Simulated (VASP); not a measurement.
V, 1 atom in the cell. It takes space group I4/mmm (No. 139, tetragonal). The conventional cell has a = 2.753 Å, b = 2.753 Å, c = 3.817 Å, α = 90.00°, β = 90.00°, γ = 90.00°. Within 3.6 Å of V (site symmetry 4/mmm) lie 12 V at 2.73 to 2.75 Å.  This cell differs from its parent crystal: x and y stretched by +2 %, z held.

- Program: VASP 6.6.1
- Task: single point
- Functional: PBE
- Potentials or basis: VASP PAW PBE potentials, release 64 (V_sv)
- Cutoff: 520 eV
- k mesh: 19 × 19 × 19
- Occupations: fermi-dirac, width 0.05 eV
- Spin: collinear spin, ferromagnetic start
- Starting moments: [1.5] μB
- Dipole correction: no
- Further INCAR settings: ALGO = Normal; EDIFF = 1e-06; NBANDS = 16

Potentials or basis: VASP PAW PBE potentials, release 64 (V_sv).

Launch:

```console
$ cat potpaw_PBE.64/V_sv/POTCAR > POTCAR
$ mpirun -np 1 vasp_std > vasp.out
```

Hardware: 1 thread of Intel(R) Xeon(R) 6975P-C (Granite Rapids), with other jobs on the host.

Task: Estimate the wall time of this run.

Result: Run time: 71 s on 1 thread of Intel(R) Xeon(R) 6975P-C (Granite Rapids), with other jobs on the host, peak memory 0.28 GiB. Counts: scf iterations 12, k points 550.
